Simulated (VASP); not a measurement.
Wanted: the native input for a VASP 6.6.1 run.

| Quantity | Value |
| --- | --- |
| Task | single point |
| Functional | HSE06 |
| Potentials or basis | VASP PAW PBE potentials, release 64 (K_sv, Br) |
| Cutoff | 520 eV |
| k mesh | 4 × 4 × 4 |
| Occupations | gaussian, width 0.01 eV |
| Spin | no spin polarisation |
| Dipole correction | no |
| Grid for exact exchange (PRECFOCK) | Normal |
| Further INCAR settings | ALGO = Normal; EDIFF = 1e-07; NBANDS = 15 |
| Share of exact exchange | 0.25 |
| Screening parameter | 0.2079 1/Å |

KBr:

```
CELL_PARAMETERS angstrom
0.00000 3.30225 3.30225
3.22101 0.00000 3.30225
3.22101 3.30225 0.00000
ATOMIC_POSITIONS crystal
K 0.00000 0.00000 0.00000
Br 0.50000 0.50000 0.50000
```

This cell differs from its parent crystal: uniaxial x strain -2.5%.

One way to write it, as run:

POSCAR

```
KBr
1.0
    0.0000000000      3.3022478201      3.3022478201
    3.2210125237      0.0000000000      3.3022478201
    3.2210125237      3.3022478201      0.0000000000
K Br
1 1
Direct
    0.0000000000      0.0000000000      0.0000000000
    0.5000000000      0.5000000000      0.5000000000
```

INCAR.step1

```
SYSTEM = KBr
ALGO = Normal
EDIFF = 1E-5
ENCUT = 520
GGA = PE
ISIF = 2
ISMEAR = 0
LASPH = .True.
LCHARG = .False.
LREAL = .False.
LWAVE = .True.
NBANDS = 15
NELM = 80
PREC = Accurate
SIGMA = 0.01
```

INCAR.step2

```
SYSTEM = KBr
ALGO = Normal
EDIFF = 1E-7
ENCUT = 520
GGA = PE
HFSCREEN = 0.2079
ISIF = 2
ISMEAR = 0
ISTART = 1
LASPH = .True.
LCHARG = .False.
LHFCALC = .True.
LREAL = .False.
LWAVE = .False.
NBANDS = 15
NELM = 80
PREC = Accurate
PRECFOCK = Normal
SIGMA = 0.01
```

KPOINTS

```
k-points
0
Gamma
  4 4 4
  0 0 0
```

Potentials or basis: VASP PAW PBE potentials, release 64 (K_sv, Br).

The run is started by

```console
$ cat potpaw_PBE.64/K_sv/POTCAR potpaw_PBE.64/Br/POTCAR > POTCAR
$ cp INCAR.step1 INCAR
$ mpirun -np 1 vasp_std > vasp.out
$ cp INCAR.step2 INCAR
$ mpirun -np 1 vasp_std > vasp.out
```

It gave:

```
Pressure               : 0.9 GPa
Band gap on the k mesh : 5.66 eV
```

Caveat: the cell differs from its parent crystal (uniaxial x strain -2.5%); the PAW data sets were made with another functional, which shifts forces and pressure a little.

Wall time 11 min on 1 thread of Intel(R) Xeon(R) Platinum 8559C (Emerald Rapids), with other jobs on the host, peak memory 0.32 GiB.
